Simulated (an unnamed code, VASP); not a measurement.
**NaCl in VASP and in the unnamed code**

File POSCAR:

```
NaCl
1.0
    0.0000000000      2.9804531401      2.9804531401
    2.9804531401      0.0000000000      2.9804531401
    2.9804531401      2.9804531401      0.0000000000
Na Cl
1 1
Direct
    0.0000000000      0.0000000000      0.0000000000
    0.2500000000      0.2500000000      0.2500000000
```

The input INCAR.step1:

```
PREC     = Accurate       # precision mode
ENCUT    = 1250           # plane-wave cutoff, eV
ISMEAR   = 0              # smearing method
SIGMA    = 0.01           # smearing width, eV
LREAL    = False          # projectors in reciprocal space
LASPH    = True           # aspherical terms in the spheres
NELM     = 120            # most SCF steps
NBANDS   = 15             # bands
GGA      = PE             # functional
ALGO     = Normal         # electronic algorithm
EDIFF    = 1E-5           # SCF threshold, eV
LWAVE    = True           # write WAVECAR
LCHARG   = False          # write CHGCAR
GGA_COMPAT= False
```

The input INCAR.step2:

```
PREC     = Accurate       # precision mode
ENCUT    = 1250           # plane-wave cutoff, eV
EDIFF    = 1E-6           # SCF threshold, eV
ISMEAR   = 0              # smearing method
SIGMA    = 0.01           # smearing width, eV
LREAL    = False          # projectors in reciprocal space
LASPH    = True           # aspherical terms in the spheres
NELM     = 120            # most SCF steps
ALGO     = Normal         # electronic algorithm
ISIF     = 2              # what is computed and relaxed
LWAVE    = False          # write WAVECAR
LCHARG   = True           # write CHGCAR
METAGGA  = R2SCAN         # meta-GGA
LMIXTAU  = True         
LELF     = True           # ELF
LVHAR    = True         
NBANDS   = 15             # bands
ISTART   = 1            
GGA_COMPAT= False
```

The input KPOINTS:

```
regular mesh
0
Gamma
  8 8 8
```

Input for the unnamed code:

```yaml
crystal:
  lattice:
    - [0.0, 2.9804531401, 2.9804531401]
    - [2.9804531401, 0.0, 2.9804531401]
    - [2.9804531401, 2.9804531401, 0.0]
  atoms:
    - { symbol: Na, position: [0.0, 0.0, 0.0] }
    - { symbol: Cl, position: [0.25, 0.25, 0.25] }
kpoints:
  mp_grid: { grid: [8, 8, 8] }
  band_path:
    path:
      - [0.0, 0.0, 0.0]
      - [-0.5, -0.5, 0.0]
      - [-0.375, -0.375, 0.25]
      - [-0.375, 0.0, 0.375]
      - [0.0, 0.0, 0.5]
      - [-0.5, -0.25, 0.25]
    npoints: 1
hamiltonian:
  xc: r2scan
scf:
  occupations: { method: fixed }
  n_extra_bands: 4
output:
  forces: true
  stress: true
  eigenvalues: true
```

Change from the starting cell: hydrostatic strain -3.5%.

Alike in both runs: task single point; functional r2SCAN; k mesh 8 × 8 × 8; no spin polarisation.

```csv
,VASP,unnamed code
version,VASP 6.6.1,unnamed code
potentials or method,"VASP PAW PBE potentials, release 64 (Na_sv, Cl)","plane waves, PAW"
plane-wave cutoff (eV),1250,500
occupations,"gaussian, width 0.01 eV",fixed
valence electrons in the cell,16,16
```

|  | VASP | unnamed code | unnamed code less VASP |
| --- | --- | --- | --- |
| gap on the k mesh at the Fermi level (eV) | 5.81 | 5.82 | +0.001 |
| pressure (GPa) | 2.5 | 2.5 | +0.04 |

VASP's potentials were made for PBE, not for r2SCAN.

Run times:

|  | VASP | unnamed code |
| --- | --- | --- |
| wall time | not given | 8 s |
| run on | 1 core | 4 threads |
| processor | Intel Xeon 6975P-C (Granite Rapids) | not recorded |
| launch command | `mpirun -np 1 vasp_std > vasp.out` | `dft run input.yaml --threads 4 --pin off --max-ram 3686MiB --backend cpu --events-out ev --progress --plain --runs-dir out` |

Each time is that of a single run on a shared host, so it is rough. A time includes anything else that the run computed. The unnamed code was a development build.
